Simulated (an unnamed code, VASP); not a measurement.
# Ti3C2 in VASP and in the unnamed code

File INCAR:

```
SYSTEM = Ti3C2
PREC = Accurate ; ENCUT = 600
EDIFF = 1E-6 ; ISMEAR = 0
SIGMA = 0.1 ; LREAL = .FALSE.
LASPH = .TRUE. ; NELM = 100
ALGO = Normal ; ISIF = 3
LWAVE = .FALSE. ; LCHARG = .FALSE.
GGA = PS ; IBRION = 2
NSW = 100 ; EDIFFG = -0.005
```

Contents of KPOINTS:

```
Automatic mesh
0
G
  12 12 4
  0 0 0
```

Contents of POSCAR:

```
Ti3C2
1.0
    3.0666049652      0.0000000000      0.0000000000
   -1.5333024826      2.6557578032      0.0000000000
    0.0000000000      0.0000000000     15.1171500700
Ti C
6 4
Direct
    0.3333333300      0.6666666700      0.8438777100
    0.6666666700      0.3333333300      0.3438777100
    0.6666666700      0.3333333300      0.1561222900
    0.3333333300      0.6666666700      0.6561222900
    0.0000000000      0.0000000000      0.0000000000
    0.0000000000      0.0000000000      0.5000000000
    0.6666666700      0.3333333300      0.9141037600
    0.3333333300      0.6666666700      0.4141037600
    0.6666666700      0.3333333300      0.5858962400
    0.3333333300      0.6666666700      0.0858962400
```

Input for the unnamed code:

```yaml
crystal:
  lattice:
    - [3.0666049652, 0.0, 0.0]
    - [-1.5333024826, 2.6557578032, 0.0]
    - [0.0, 0.0, 15.11715007]
  atoms:
    - { symbol: Ti, position: [0.33333333, 0.66666667, 0.84387771] }
    - { symbol: Ti, position: [0.66666667, 0.33333333, 0.34387771] }
    - { symbol: Ti, position: [0.66666667, 0.33333333, 0.15612229] }
    - { symbol: Ti, position: [0.33333333, 0.66666667, 0.65612229] }
    - { symbol: Ti, position: [0.0, 0.0, 0.0] }
    - { symbol: Ti, position: [0.0, 0.0, 0.5] }
    - { symbol: C, position: [0.66666667, 0.33333333, 0.91410376] }
    - { symbol: C, position: [0.33333333, 0.66666667, 0.41410376] }
    - { symbol: C, position: [0.66666667, 0.33333333, 0.58589624] }
    - { symbol: C, position: [0.33333333, 0.66666667, 0.08589624] }
basis:
  ecutwfc: 420
kpoints:
  mp_grid: { grid: [12, 12, 4] }
hamiltonian:
  xc: pbesol
scf:
  occupations: { method: gaussian, width: 0.1 }
output:
  forces: true
  stress: true
  eigenvalues: true
  write_density: true
  write_potential: true
  elf: true
  volumetric_format: npy
relax:
  adjacent_minimum: "off"
  f_tol: 0.005
  max_steps: 80
  cell: { stress_tol: 0.05 }
```

Alike in both runs: task relaxation of cell and atoms; functional PBEsol; k mesh 12 × 12 × 4; occupations gaussian, width 0.1 eV; no spin polarisation.

```csv
,VASP,unnamed code
version,VASP 6.6.1,unnamed code
potentials or method,"VASP PAW PBE potentials, release 64 (Ti_sv, C)","scalar-relativistic, plane waves, PAW"
plane-wave cutoff (eV),600,420
valence electrons in the cell,88,88
```

|  | VASP | unnamed code | unnamed code less VASP |
| --- | --- | --- | --- |
| gap on the k mesh at the Fermi level, each at its own relaxed structure (eV) | none | none | - |
| relaxed volume (Å³/atom) | 12.01 | 12.01 | +0.001 |
| relaxed length of the cell vector where the two differ most in proportion (Å) | 14.983 | 14.985 | +0.0017 |

VASP's potentials were made for PBE, not for PBEsol. A gap of «none» marks a metal or a gap that the smearing closes.

Time and hardware:

- unnamed code: 75 s of wall time on 2 threads of an Arm Neoverse V2, started by `dft run input.yaml --threads 2 --pin off --max-ram 7168MiB --backend cpu --events-out ev --progress --plain --runs-dir out`.

Each run was timed once on a shared host, so it is rough. The unnamed code's time covers its whole relaxation, of 6 steps. The unnamed code was a development build.
